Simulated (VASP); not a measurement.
# Si8O in VASP: notebook, part 2 of 2

VASP 6.6.1.

## (3) Single point, PBE+D3(BJ), collinear spin, ferromagnetic start

Input file INCAR:

```
SYSTEM = Si8O
PREC     = Accurate       ! precision mode
ENCUT    = 520            ! plane-wave cutoff, eV
EDIFF    = 1E-7           ! SCF threshold, eV
ISMEAR   = 0              ! smearing method
SIGMA    = 0.05           ! smearing width, eV
LREAL    = .False.        ! projectors in reciprocal space
LASPH    = .True.         ! aspherical terms in the spheres
NELM     = 150            ! most SCF steps
ALGO     = Normal         ! electronic algorithm
ISIF     = 2              ! what is computed and relaxed
LWAVE    = .False.        ! write WAVECAR
LCHARG   = .False.        ! write CHGCAR
ISPIN    = 2              ! spin polarisation
MAGMOM   = 0 0 0 0 0 0 0 0 2 ! initial moments
LORBIT   = 11             ! projections on sites
LDIPOL   = .True.       
IDIPOL   = 3            
DIPOL    = 0.5 0.5 0.313
GGA      = PE             ! functional
IVDW     = 12             ! dispersion correction
NBANDS   = 33             ! bands
```

Input file KPOINTS:

```
regular mesh
0
Gamma
  7 4 1
  0 0 0
```

Input file POSCAR:

```
Si8O
1.0
    3.8155170162      0.0000000000      0.0000000000
    0.0000000000      6.3129357571      0.0000000000
    0.0000000000      0.0000000000     21.2318711493
Si O
8 1
Direct
    0.0000000000      0.9369021391      0.1883960190
    0.0000000000      0.5630978609      0.1883960190
    0.5000000000      0.4369021391      0.2402729770
    0.5000000000      0.0630978609      0.2402729770
    0.5000000000      0.9332664458      0.3446595289
    0.5000000000      0.5667335542      0.3446595289
    0.0000000000      0.4266292824      0.3877129383
    0.0000000000      0.0733707176      0.3877129383
    0.1666666667      0.7599626157      0.4913307488
```

Potentials or basis: VASP PAW PBE potentials, release 64 (Si, O).

Launch:

```
> cat potpaw_PBE.64/Si/POTCAR potpaw_PBE.64/O/POTCAR > POTCAR
> mpirun -np 1 vasp_std > vasp.out
```

OUTCAR:

```text
SYSTEM = Si8O
   PREC = Accurate
   ENCUT = 520
   EDIFF = 1E-7
   ISMEAR = 0
   LREAL = .False.
   LASPH = .True.
   NELM = 150
   ISIF = 2
   ISPIN = 2
   LORBIT = 11
   GGA = PE
   IVDW = 12
 IVDW          = 12

 ion  position               nearest neighbor table
   1  0.000  0.937  0.188-   4 2.34   4 2.34   2 2.36
   2  0.000  0.563  0.188-   3 2.34   3 2.34   1 2.36
   3  0.500  0.437  0.240-   2 2.34   2 2.34   4 2.36   6 2.36
   4  0.500  0.063  0.240-   1 2.34   1 2.34   3 2.36   5 2.36
   5  0.500  0.933  0.345-   8 2.29   8 2.29   6 2.31   4 2.36
   6  0.500  0.567  0.345-   7 2.29   7 2.29   5 2.31   3 2.36
   7  0.000  0.427  0.388-   8 2.23   6 2.29   6 2.29
   8  0.000  0.073  0.388-   7 2.23   5 2.29   5 2.29
   9  0.167  0.760  0.491-

  LATTYP: Found a simple orthorhombic cell.
 ALAT       =     3.8155170162
 B/A-ratio  =     1.6545426820
 C/A-ratio  =     5.5646118361

  Lattice vectors:

 A1 = (   3.8155170162,   0.0000000000,   0.0000000000)
 A2 = (   0.0000000000,   6.3129357571,   0.0000000000)
 A3 = (   0.0000000000,   0.0000000000,  21.2318711493)

Analysis of symmetry for initial positions (statically):
=====================================================================
 Subroutine PRICEL returns:
 Original cell was already a primitive cell.

 Routine SETGRP: Setting up the symmetry group for a
 simple orthorhombic supercell.

 Subroutine GETGRP returns: Found  1 space group operations
 (whereof  1 operations were pure point group operations)
 out of a pool of  8 trial point group operations.

The static configuration has the point symmetry C_1 .

Analysis of symmetry for dynamics (positions and initial velocities):
=====================================================================
 Subroutine PRICEL returns:
 Original cell was already a primitive cell.

 Routine SETGRP: Setting up the symmetry group for a
 simple orthorhombic supercell.

 Subroutine GETGRP returns: Found  1 space group operations
 (whereof  1 operations were pure point group operations)
 out of a pool of  8 trial point group operations.

The dynamic configuration has the point symmetry C_1 .

Analysis of structural, dynamic, and magnetic symmetry:
=====================================================================
 Subroutine PRICEL returns:
 Original cell was already a primitive cell.

 Routine SETGRP: Setting up the symmetry group for a
 simple orthorhombic supercell.

 Subroutine GETGRP returns: Found  1 space group operations
 (whereof  1 operations were pure point group operations)
 out of a pool of  8 trial point group operations.

The overall configuration has the point symmetry C_1 .

 Subroutine INISYM returns: Found  1 space group operations
 (whereof  1 operations are pure point group operations),
 and found     1 'primitive' translations

----------------------------------------------------------------------------------------

                                     Primitive cell

  volume of cell :     511.4145

  direct lattice vectors                    reciprocal lattice vectors
[... 109 lines left out ...]
   IMIX   =      4    mixing-type and parameters
     AMIX     =   0.40;   BMIX     =  1.00
     AMIX_MAG =   1.60;   BMIX_MAG =  1.00
  volume/ion in A,a.u.               =      56.82       383.47
  Fermi-wavevector in a.u.,A,eV,Ry     =   0.688248  1.300600  6.444882  0.473685
  Thomas-Fermi vector in A             =   1.768994
   LORBIT       =     11    0 simple, 1 ext, 2 COOP (PROOUT), +10 PAW based schemes
   GGA     = PE    functional components
   LHFCALC =     F    Hartree Fock is set to
   AEXX    =    0.0000 exact exchange contribution
   IVDW    =    12    specifies the selected vdW correction
   LEPSILON=     F    determine dielectric tensor
   LRPA    =     F    only Hartree local field effects (RPA)
 spin polarized calculation
 Gauss-broadening in eV      SIGMA  =   0.05
  energy-cutoff  :      520.00
  volume of cell :      511.41
 maximum number of plane-waves:     13806
   NGX = 15   NGY = 23   NGZ = 79

 dipolmoment           0.000000      0.000000     -0.050182 electrons x Angstroem

 number of electron      38.0000000 magnetization       1.4772367

 dipolmoment           0.000000      0.000000      0.272848 electrons x Angstroem

 Free energy of the ion-electron system (eV)
  ---------------------------------------------------
  ext. energy  EPLUGINS =         0.00000000
  ---------------------------------------------------
  free energy    TOTEN  =       -42.30613466 eV

  energy without entropy =      -42.30403207  energy(sigma->0) =      -42.30508337

 E-fermi :  -2.0344     XC(G=0):  -3.9029

 val. band max:       -2.0695299977   @ k =   0.0000   0.2500   0.0000
 cond. band min:      -2.0087037184   @ k =   0.1429   0.5000   0.0000
 fundamental gap:      0.0608262792
 Fermi energy:        -2.0344335033

 spin component 1

 k-point     1 :       0.0000    0.0000    0.0000
  band No.  band energies     occupation
      1     -19.2692      1.00000
      2     -13.7057      1.00000
      3     -12.3588      1.00000
      4     -11.3179      1.00000
      5      -9.9017      1.00000
      6      -9.3645      1.00000
[... 499 lines left out ...]
     30       2.8695      0.00000
     31       3.1133      0.00000
 Fermi energy:        -2.0344335033

 spin component 2

 k-point     1 :       0.0000    0.0000    0.0000
  band No.  band energies     occupation
      1     -16.7135      1.00000
      2     -13.6868      1.00000
      3     -12.3562      1.00000
      4     -11.3253      1.00000
      5      -9.9117      1.00000
      6      -9.3191      1.00000
[... 499 lines left out ...]
     30       2.8884      0.00000
     31       3.1182      0.00000
 [bands above 31 left out]

------------------------ aborting loop because EDIFF is reached ----------------------------------------

 vacuum level on the upper side and lower side of the slab       (xc-potential included)         0.991        -1.006

 Edisp (eV)   -2.18125

 E8    (eV) :    -0.9368

  FORCE on cell =-STRESS in cart. coord.  units (eV):
  Direction    XX          YY          ZZ          XY          YZ          ZX
  --------------------------------------------------------------------------------------
  -------------------------------------------------------------------------------------
  Total       1.48866    -3.05805    -3.54521     0.05700     0.18816    -0.86959
  in kB       4.66374    -9.58038   -11.10655     0.17858     0.58948    -2.72430
  external pressure =       -5.34 kB  Pullay stress =        0.00 kB

 VOLUME and BASIS-vectors are now :
 -----------------------------------------------------------------------------
  energy-cutoff  :      520.00
  volume of cell :      511.41
      direct lattice vectors                 reciprocal lattice vectors
     3.815517016  0.000000000  0.000000000     0.262087679  0.000000000  0.000000000
     0.000000000  6.312935757  0.000000000     0.000000000  0.158404907  0.000000000
     0.000000000  0.000000000 21.231871149     0.000000000  0.000000000  0.047099005

 POSITION                                       TOTAL-FORCE (eV/Angst)
 -----------------------------------------------------------------------------------
      0.00000      5.91460      4.00000         0.010889     -0.744771      0.582622
      0.00000      3.55480      4.00000         0.011263      0.745766      0.580891
      1.90776      2.75814      5.10144         0.015380     -0.036185     -0.628717
      1.90776      0.39833      5.10144         0.019640      0.032805     -0.623159
      1.90776      5.89165      7.31777        -0.033312      0.016201     -0.023087
      1.90776      3.57775      7.31777        -0.030818     -0.027653     -0.001390
      0.00000      2.69328      8.23187         0.151701      0.921571      0.576382
      0.00000      0.46318      8.23187         0.184725     -0.985497      0.682489
      0.63592      4.79760     10.43187        -0.329467      0.077762     -1.146031
 -----------------------------------------------------------------------------------
    total drift:                               -0.000053     -0.000106      0.000169

  FREE ENERGIE OF THE ION-ELECTRON SYSTEM (eV)
  ---------------------------------------------------
  free  energy   TOTEN  =       -44.4873803463 eV

  energy  without entropy=      -44.4852777562  energy(sigma->0) =      -44.48632905

 vacuum level on the upper side and lower side of the slab         4.804         2.760

 total charge

# of ion       s       p       d       tot
------------------------------------------
    1        0.791   0.851   0.000   1.642
    2        0.791   0.851   0.000   1.642
    3        0.761   0.908   0.000   1.670
    4        0.761   0.909   0.000   1.670
    5        0.758   0.945   0.000   1.703
    6        0.758   0.944   0.000   1.702
    7        0.785   0.883   0.000   1.668
    8        0.784   0.880   0.000   1.665
    9        1.613   3.005   0.000   4.618
--------------------------------------------------
tot          7.802  10.178   0.000  17.979

 magnetization (x)

# of ion       s       p       d       tot
------------------------------------------
    1       -0.005  -0.013   0.000  -0.018
    2       -0.006  -0.019   0.000  -0.025
    3        0.000  -0.004   0.000  -0.003
    4       -0.000  -0.004   0.000  -0.005
    5       -0.000  -0.003   0.000  -0.004
    6       -0.001  -0.005   0.000  -0.005
    7        0.004   0.024   0.000   0.029
    8        0.003   0.014   0.000   0.016
    9        0.013   1.178   0.000   1.191
--------------------------------------------------
tot          0.008   1.168   0.000   1.176
```

Wall time 19 min (1 thread of Intel Xeon Platinum 8488C (Sapphire Rapids), shared host); peak memory 0.86 GiB.

What came out:

```yaml
Free_energy: -44.4874 eV
Largest_force: 1.213 eV/Å
Net_moment: 1.48 μB per cell
Site_moments: Si -0.02, -0.03, -0.00, -0.01, +0.03, +0.02 (each value once); O +1.19 μB
Valence_electrons_inside_the_program's_atomic_spheres: Si 1.64, 1.67, 1.70 (each value once); O 4.62
Dispersion_energy_per_atom: -0.242 eV
```

Forces on the atoms (eV/Å):
```
Si   0.011 -0.745  0.583
Si   0.011  0.746  0.581
Si   0.015 -0.036 -0.629
Si   0.020  0.033 -0.623
Si  -0.033  0.016 -0.023
Si  -0.031 -0.028 -0.001
Si   0.152  0.922  0.576
Si   0.185 -0.985  0.682
O   -0.329  0.078 -1.146
```
